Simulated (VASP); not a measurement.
# Sb (Fm-3m) in VASP: notebook

Sb is run at these levels: PBEsol; tasks: single point.

Everything below comes from runs of VASP 6.6.1. Logs are shortened: lines on timing, memory, paths and dates and some standing lists are left out, and cuts for length are marked.

## (1) The cell of the first run

The structure is cubic, space group Fm-3m (No. 225). The conventional cell has a = 3.756 Å, b = 3.756 Å, c = 3.756 Å, α = 90.00°, β = 90.00°, γ = 90.00°. Sb (site symmetry m-3m) has 12 Sb at 2.66 Å within 3.5 Å.

This isn't the form of Sb at room conditions, which is rhombohedral.

## (2) Single point, PBEsol

The input, INCAR:

```
SYSTEM = Sb
PREC = Accurate ; ENCUT = 500
EDIFF = 1E-6 ; ISMEAR = -1
SIGMA = 0.05 ; LREAL = .False.
LASPH = .True. ; NELM = 120
ALGO = Normal ; ISIF = 2
LWAVE = .False. ; LCHARG = .False.
GGA = PS ; NBANDS = 8
GGA_COMPAT = .False.
```

The input, KPOINTS:

```
Automatic mesh
0
Gamma
  17 17 17
  0 0 0
```

The input, POSCAR:

```
Sb
1.0
    0.0000000000      1.8778458250      1.8778458250
    1.8778458250      0.0000000000      1.8778458250
    1.8778458250      1.8778458250      0.0000000000
Sb
1
Direct
    0.0000000000      0.0000000000      0.0000000000
```

Potentials or basis: VASP PAW PBE potentials, release 64 (Sb).

Command:

```console
$ cat potpaw_PBE.64/Sb/POTCAR > POTCAR
$ mpirun -np 1 vasp_std > vasp.out
```

OUTCAR:

```text
SYSTEM = Sb
   PREC = Accurate
   ENCUT = 500
   EDIFF = 1E-6
   ISMEAR = -1
   LREAL = .False.
   LASPH = .True.
   NELM = 120
   ISIF = 2
   GGA = PS

 ion  position               nearest neighbor table
   1  0.000  0.000  0.000-

  LATTYP: Found a face centered cubic cell.
 ALAT       =     3.7556916500

  Lattice vectors:

 A1 = (   0.0000000000,   1.8778458250,   1.8778458250)
 A2 = (   1.8778458250,   0.0000000000,   1.8778458250)
 A3 = (   1.8778458250,   1.8778458250,   0.0000000000)

Analysis of symmetry for initial positions (statically):
=====================================================================
 Subroutine PRICEL returns:
 Original cell was already a primitive cell.

 Routine SETGRP: Setting up the symmetry group for a
 face centered cubic supercell.

 Subroutine GETGRP returns: Found 48 space group operations
 (whereof 48 operations were pure point group operations)
 out of a pool of 48 trial point group operations.

The static configuration has the point symmetry O_h .

Analysis of symmetry for dynamics (positions and initial velocities):
=====================================================================
 Subroutine PRICEL returns:
 Original cell was already a primitive cell.

 Routine SETGRP: Setting up the symmetry group for a
 face centered cubic supercell.

 Subroutine GETGRP returns: Found 48 space group operations
 (whereof 48 operations were pure point group operations)
 out of a pool of 48 trial point group operations.

The dynamic configuration has the point symmetry O_h .

 Subroutine INISYM returns: Found 48 space group operations
 (whereof 48 operations are pure point group operations),
 and found     1 'primitive' translations

----------------------------------------------------------------------------------------

                                     Primitive cell

  volume of cell :      13.2437

  direct lattice vectors                    reciprocal lattice vectors
     0.000000000  1.877845825  1.877845825    -0.266262540  0.266262540  0.266262540
     1.877845825  0.000000000  1.877845825     0.266262540 -0.266262540  0.266262540
     1.877845825  1.877845825  0.000000000     0.266262540  0.266262540 -0.266262540

  length of vectors
     2.655675034  2.655675034  2.655675034     0.461180248  0.461180248  0.461180248

  position of ions in fractional coordinates (direct lattice)
     0.000000000  0.000000000  0.000000000

  ion indices of the primitive-cell ions
   primitive index   ion index
                 1           1

----------------------------------------------------------------------------------------

 KPOINTS: Automatic mesh

Automatic generation of k-mesh.
 Grid dimensions read from file:
 generate k-points for:   17   17   17

 Generating k-lattice:

  Cartesian coordinates                     Fractional coordinates (reciprocal lattice)
    -0.015662502  0.015662502  0.015662502     0.058823529  0.000000000  0.000000000
     0.015662502 -0.015662502  0.015662502     0.000000000  0.058823529  0.000000000
     0.015662502  0.015662502 -0.015662502     0.000000000  0.000000000  0.058823529

  Length of vectors
     0.027128250  0.027128250  0.027128250

  Shift w.r.t. Gamma in fractional coordinates (k-lattice)
     0.000000000  0.000000000  0.000000000

 Subroutine IBZKPT returns following result:
 ===========================================

 Found    165 irreducible k-points:

 Following reciprocal coordinates:
            Coordinates               Weight
  0.000000  0.000000  0.000000      1.000000
  0.058824  0.000000  0.000000      8.000000
  0.117647  0.000000  0.000000      8.000000
  0.176471  0.000000  0.000000      8.000000
  0.235294  0.000000  0.000000      8.000000
  0.294118  0.000000  0.000000      8.000000
[... 16 lines left out ...]
 -0.176471  0.058824  0.000000     24.000000
 -0.117647  0.058824  0.000000     24.000000
 [... further k-points ...]
   k-points           NKPTS =    165   k-points in BZ     NKDIM =    165   number of bands    NBANDS=      8
   number of dos      NEDOS =    301   number of ions     NIONS =      1
   total plane-waves  NPLWV =   8000
   dimension x,y,z NGX =    20 NGY =   20 NGZ =   20
   dimension x,y,z NGXF=    40 NGYF=   40 NGZF=   40
   ions per type =               1
   NGX,Y,Z   is equivalent  to a cutoff of  12.52, 12.52, 12.52 a.u.
   NGXF,Y,Z  is equivalent  to a cutoff of  25.04, 25.04, 25.04 a.u.
 SYSTEM =  Sb
   PREC   = accura    normal or accurate (medium, high low for compatibility)
   ISTART =      0    job   : 0-new  1-cont  2-samecut
   ICHARG =      2    charge: 1-file 2-atom 10-const
   ISPIN  =      1    spin polarized calculation?
   LNONCOLLINEAR =      F non collinear calculations
   LSORBIT =      F    spin-orbit coupling
   LASPH  =      T    aspherical Exc in radial PAW
   ENCUT  =  500.0 eV  36.75 Ry    6.06 a.u.   4.84  4.84  4.84*2*pi/ulx,y,z
   NELM   =    120;   NELMIN=  2; NELMDL= -5     # of ELM steps
   EDIFF  = 0.1E-05   stopping-criterion for ELM
   LREAL  =      F    real-space projection
   EDIFFG = 0.1E-04   stopping-criterion for IOM
   NSW    =      0    number of steps for IOM
   IBRION =     -1    ionic relax: 0-MD 1-quasi-New 2-CG
   NFREE  =      0    steps in history (QN), initial steepest desc. (CG)
   ISIF   =      2    stress and relaxation
   ISYM   =      2    0-nonsym 1-usesym 2-fastsym
   POTIM  = 0.5000    time-step for ionic-motion
   TEBEG  =    0.0;   TEEND  =   0.0 temperature during run
   PSTRESS=    0.0 pullay stress
   NELECT =       5.0000    total number of electrons
   NUPDOWN=      -1.0000    fix difference up-down
   EMIN   =  10.00;   EMAX   =-10.00  energy-range for DOS
   EFERMI =   0.00;   METHOD = LEGACY
   ISMEAR =    -1;   SIGMA  =   0.05  broadening in eV -4-tet -1-fermi 0-gaus
   EFERMI_NEDOS =   21; number of points for ismear=-14 and -15
   IALGO  =     38    algorithm
   IMIX   =      4    mixing-type and parameters
     AMIX     =   0.40;   BMIX     =  1.00
     AMIX_MAG =   1.60;   BMIX_MAG =  1.00
  volume/ion in A,a.u.               =      13.24        89.37
  Fermi-wavevector in a.u.,A,eV,Ry     =   1.183209  2.235941 19.047941  1.399984
  Thomas-Fermi vector in A             =   2.319448
   LORBIT       =      0    0 simple, 1 ext, 2 COOP (PROOUT), +10 PAW based schemes
   GGA     = PS    functional components
   LHFCALC =     F    Hartree Fock is set to
   AEXX    =    0.0000 exact exchange contribution
   IVDW    =     0    specifies the selected vdW correction
   LEPSILON=     F    determine dielectric tensor
   LRPA    =     F    only Hartree local field effects (RPA)
 non-spin polarized calculation
  energy-cutoff  :      500.00
  volume of cell :       13.24
 maximum number of plane-waves:       343
   NGX =  9   NGY =  9   NGZ =  9

 number of electron       5.0000000 magnetization

 Free energy of the ion-electron system (eV)
  ---------------------------------------------------
  ext. energy  EPLUGINS =         0.00000000
  ---------------------------------------------------
  free energy    TOTEN  =         0.51893990 eV

  energy without entropy =        0.52163749  energy(sigma->0) =        0.52028870

 E-fermi :  21.4453     XC(G=0): -13.6867

 val. band max:       21.3616852131   @ k =   0.2353   0.0000   0.0000
 cond. band min:      21.4773059828   @ k =  -0.4118   0.4118   0.0588
 fundamental gap:      0.1156207697
 Fermi energy:        21.4453387757

 k-point     1 :       0.0000    0.0000    0.0000
  band No.  band energies     occupation
      1       0.2156      2.00000
      2      30.0302      0.00000
      3      32.5915      0.00000
      4      32.5915      0.00000
      5      32.5915      0.00000
      6      34.1526      0.00000
      7      34.1526      0.00000
      8      34.1526      0.00000

 k-point     2 :       0.0588    0.0000    0.0000
  band No.  band energies     occupation
      1       0.3396      2.00000
      2      29.5085      0.00000
      3      31.2950      0.00000
      4      32.2207      0.00000
      5      32.2207      0.00000
      6      34.6394      0.00000
      7      34.6394      0.00000
      8      35.4244      0.00000

 k-point     3 :       0.1176    0.0000    0.0000
  band No.  band energies     occupation
      1       0.7128      2.00000
      2      27.2522      0.00000
      3      30.7960      0.00000
      4      31.5984      0.00000
      5      31.5984      0.00000
      6      35.5624      0.00000
      7      35.5624      0.00000
      8      36.5627      0.00000

 k-point     4 :       0.1765    0.0000    0.0000
  band No.  band energies     occupation
      1       1.3378      2.00000
      2      24.3540      0.00000
      3      30.6929      0.00000
      4      31.0037      0.00000
      5      31.0037      0.00000
      6      36.0631      0.00000
      7      36.0631      0.00000
      8      36.8938      0.00000

 k-point     5 :       0.2353    0.0000    0.0000
  band No.  band energies     occupation
      1       2.2187      2.00000
      2      21.3617      1.68397
      3      30.4736      0.00000
      4      30.4736      0.00000
      5      30.5300      0.00000
      6      35.2027      0.00000
      7      35.2027      0.00000
      8      36.6023      0.00000
[... 177 lines left out ...]
 k-point    22 :      -0.2353    0.0588    0.0000
  band No.  band energies     occupation
      1       2.6817      2.00000
      2      20.4658      2.00000
      3      27.6974      0.00000
      4      31.3146      0.00000
      5      31.8572      0.00000
      6      33.8611      0.00000
      7      34.6015      0.00000
      8      37.8350      0.00000

 k-point    23 :      -0.1765    0.0588    0.0000
  band No.  band energies     occupation
      1       1.7141      2.00000
      2      23.4479      0.00000
      3      28.1169      0.00000
      4      31.6935      0.00000
      5      32.4564      0.00000
      6      34.8859      0.00000
      7      35.0344      0.00000
      8      36.4934      0.00000

 k-point    24 :      -0.1176    0.0588    0.0000
  band No.  band energies     occupation
      1       1.0038      2.00000
      2      26.3894      0.00000
      3      28.6853      0.00000
      4      31.7573      0.00000
      5      32.9314      0.00000
      6      34.9399      0.00000
      7      35.3894      0.00000
      8      36.4848      0.00000

 [... further k-points ...]

------------------------ aborting loop because EDIFF is reached ----------------------------------------

  FORCE on cell =-STRESS in cart. coord.  units (eV):
  Direction    XX          YY          ZZ          XY          YZ          ZX
  --------------------------------------------------------------------------------------
  -------------------------------------------------------------------------------------
  Total       18.8859624     18.8859624     18.8859624     -0.0000000     -0.0000000      0.0000000
  in kB     2284.7564266   2284.7564266   2284.7564266     -0.0000000     -0.0000000      0.0000000
  external PRESSURE =    2284.7564266 kB  Pullay stress =       0.0000000 kB

 VOLUME and BASIS-vectors are now :
 -----------------------------------------------------------------------------
  energy-cutoff  :      500.00
  volume of cell :       13.24
      direct lattice vectors                 reciprocal lattice vectors
     0.000000000  1.877845825  1.877845825    -0.266262540  0.266262540  0.266262540
     1.877845825  0.000000000  1.877845825     0.266262540 -0.266262540  0.266262540
     1.877845825  1.877845825  0.000000000     0.266262540  0.266262540 -0.266262540

 POSITION                                       TOTAL-FORCE (eV/Angst)
 -----------------------------------------------------------------------------------
      0.00000      0.00000      0.00000         0.000000      0.000000     -0.000000
 -----------------------------------------------------------------------------------
    total drift:                                0.000000      0.000000     -0.000000

  FREE ENERGIE OF THE ION-ELECTRON SYSTEM (eV)
  ---------------------------------------------------
  free  energy   TOTEN  =         0.5189399035 eV

  energy  without entropy=        0.5216374948  energy(sigma->0) =        0.52028870
```

It took 9.4 s on 1 thread of Intel Xeon 8481C, shared host; peak memory 0.14 GiB.

Results:

```yaml
Free_energy: 0.5189 eV
Pressure: 228.5 GPa
Band_gap_on_the_k_mesh: zero (an odd number of electrons rules out a gap without spin polarisation)
```

Levels at points of the mesh, in eV from the Fermi level:
| k point | band 1 | band 2 | band 3 | band 4 | band 5 |
| --- | --- | --- | --- | --- | --- |
| (0.00, 0.00, 0.00) | -21.23 | 8.58 | 11.15 | 11.15 | 11.15 |

Caveat: the cell stands under pressure; the PAW data sets were made with another functional, which shifts forces and pressure a little; spin-orbit coupling is left out, which moves the levels of the heavy elements; an odd number of electrons without spin polarisation forces a metal; a magnetic or distorted state may lie lower.

## (3) Single point, PBEsol

This run uses another cell than the first one, of 26.16 Å³/atom.

The input, INCAR:

```
  ALGO = Normal
  EDIFF = 1E-6
  ENCUT = 500
  GGA = PS
  GGA_COMPAT = False
  ISIF = 2
  ISMEAR = -1
  LASPH = True
  LCHARG = False
  LREAL = False
  LWAVE = False
  NBANDS = 8
  NELM = 120
  PREC = Accurate
  SIGMA = 0.05
```

The input, KPOINTS:

```
k-points
0
Gamma
  14 14 14
```

The input, POSCAR:

```
Sb
1.0
    0.0000000000      2.3560970543      2.3560970543
    2.3560970543      0.0000000000      2.3560970543
    2.3560970543      2.3560970543      0.0000000000
Sb
1
Direct
    0.0000000000      0.0000000000      0.0000000000
```

Potentials or basis: VASP PAW PBE potentials, release 64 (Sb).

Command:

```console
$ cat potpaw_PBE.64/Sb/POTCAR > POTCAR
$ mpirun -np 1 vasp_std > vasp.out
```

OUTCAR:

```text
EDIFF = 1E-6
   ENCUT = 500
   GGA = PS
   ISIF = 2
   ISMEAR = -1
   LASPH = True
   LREAL = False
   NELM = 120
   PREC = Accurate

 ion  position               nearest neighbor table
   1  0.000  0.000  0.000-

  LATTYP: Found a face centered cubic cell.
 ALAT       =     4.7121941086

  Lattice vectors:

 A1 = (   0.0000000000,   2.3560970543,   2.3560970543)
 A2 = (   2.3560970543,   0.0000000000,   2.3560970543)
 A3 = (   2.3560970543,   2.3560970543,   0.0000000000)

Analysis of symmetry for initial positions (statically):
=====================================================================
 Subroutine PRICEL returns:
 Original cell was already a primitive cell.

 Routine SETGRP: Setting up the symmetry group for a
 face centered cubic supercell.

 Subroutine GETGRP returns: Found 48 space group operations
 (whereof 48 operations were pure point group operations)
 out of a pool of 48 trial point group operations.

The static configuration has the point symmetry O_h .

Analysis of symmetry for dynamics (positions and initial velocities):
=====================================================================
 Subroutine PRICEL returns:
[... 158 lines left out ...]
 fundamental gap:      0.0161985133
 Fermi energy:         8.7998681743

 k-point     1 :       0.0000    0.0000    0.0000
  band No.  band energies     occupation
      1      -4.4104      2.00000
      2      14.2875      0.00000
      3      14.2875      0.00000
      4      14.2875      0.00000
      5      18.8448      0.00000
      6      18.8448      0.00000
      7      18.8448      0.00000
      8      19.0093      0.00000
[... 243 lines left out ...]
 k-point    24 :       0.2857    0.1429    0.0000
  band No.  band energies     occupation
      1      -2.9018      2.00000
      2       8.5095      1.99401
      3      11.6494      0.00000
      4      11.9986      0.00000
      5      16.0691      0.00000
      6      17.7007      0.00000
      7      21.0287      0.00000
      8      21.3847      0.00000

 [... further k-points ...]

------------------------ aborting loop because EDIFF is reached ----------------------------------------

  FORCE on cell =-STRESS in cart. coord.  units (eV):
  Direction    XX          YY          ZZ          XY          YZ          ZX
  --------------------------------------------------------------------------------------
  -------------------------------------------------------------------------------------
  Total       -0.0027275     -0.0027275     -0.0027275     -0.0000000      0.0000000     -0.0000000
  in kB       -0.1670550     -0.1670550     -0.1670550     -0.0000000      0.0000000     -0.0000000
  external PRESSURE =      -0.1670550 kB  Pullay stress =       0.0000000 kB

 VOLUME and BASIS-vectors are now :
 -----------------------------------------------------------------------------
  energy-cutoff  :      500.00
  volume of cell :       26.16
      direct lattice vectors                 reciprocal lattice vectors
     0.000000000  2.356097054  2.356097054    -0.212215367  0.212215367  0.212215367
     2.356097054  0.000000000  2.356097054     0.212215367 -0.212215367  0.212215367
     2.356097054  2.356097054  0.000000000     0.212215367  0.212215367 -0.212215367

 POSITION                                       TOTAL-FORCE (eV/Angst)
 -----------------------------------------------------------------------------------
      0.00000      0.00000      0.00000        -0.000000      0.000000      0.000000
 -----------------------------------------------------------------------------------
    total drift:                                0.000000     -0.000000     -0.000000

  FREE ENERGIE OF THE ION-ELECTRON SYSTEM (eV)
  ---------------------------------------------------
  free  energy   TOTEN  =        -4.2936314792 eV

  energy  without entropy=       -4.2853102735  energy(sigma->0) =       -4.28947088
```

OSZICAR:

```text
N       E                     dE             d eps       ncg     rms          rms(c)
DAV:   1     0.420798799408E+01    0.42080E+01   -0.16362E+03  1672   0.400E+02
DAV:   2    -0.421781173828E+01   -0.84258E+01   -0.81090E+01  2360   0.519E+01
DAV:   3    -0.430093278798E+01   -0.83121E-01   -0.82407E-01  1984   0.586E+00
DAV:   4    -0.430117664316E+01   -0.24386E-03   -0.24384E-03  2600   0.394E-01
DAV:   5    -0.430117709260E+01   -0.44944E-06   -0.45053E-06  2080   0.102E-02    0.172E+00
DAV:   6    -0.429631939961E+01    0.48577E-02   -0.21520E-03  2008   0.219E-01    0.982E-01
DAV:   7    -0.429363840896E+01    0.26810E-02   -0.43202E-03  1880   0.309E-01    0.406E-02
DAV:   8    -0.429363151032E+01    0.68986E-05   -0.41849E-05  2216   0.521E-02    0.696E-03
DAV:   9    -0.429363147922E+01    0.31102E-07   -0.42905E-07  2368   0.510E-03
   1 F= -.42936315E+01 E0= -.42894709E+01  d E =-.832121E-02
```

stdout:

```text
POSCAR found type information on POSCAR Sb
 POSCAR found :  1 types and       1 ions
 scaLAPACK will be used
 -----------------------------------------------------------------------------
|                                                                             |
|                                                                             |
|     You enforced a specific xc type in the INCAR file but a different       |
|     I HOPE YOU KNOW WHAT YOU ARE DOING!                                     |
|                                                                             |
 -----------------------------------------------------------------------------

 LDA part: xc-table for (Slater+PW92), standard interpolation
 POSCAR, INCAR and KPOINTS ok, starting setup
 FFT: planning ... GRIDC
 FFT: planning ... GRID_SOFT
 FFT: planning ... GRID
 WAVECAR not read
 entering main loop
```

Wall time 16 s (1 thread of Intel Xeon 8481C, shared host); peak memory 0.14 GiB.

Results:

| Property | Result |
| --- | --- |
| Free energy | -4.2936 eV |
| Pressure | 0.0 GPa |
| Band gap on the k mesh | zero (an odd number of electrons rules out a gap without spin polarisation) |

Levels at points of the mesh, in eV from the Fermi level:
| k point | band 1 | band 2 | band 3 | band 4 | band 5 |
| --- | --- | --- | --- | --- | --- |
| (0.00, 0.00, 0.00) | -13.21 | 5.49 | 5.49 | 5.49 | 10.04 |
| (0.50, 0.00, 0.00) | -9.29 | -6.06 | 3.73 | 3.73 | 8.33 |
| (0.50, 0.50, 0.00) | -7.58 | -5.13 | 0.34 | 0.34 | 4.11 |

Caveat: the PAW data sets were made with another functional, which shifts forces and pressure a little; spin-orbit coupling is left out, which moves the levels of the heavy elements; an odd number of electrons without spin polarisation forces a metal; a magnetic or distorted state may lie lower.

The gap in the log of VASP goes by the Fermi energy; the results here count the filled bands.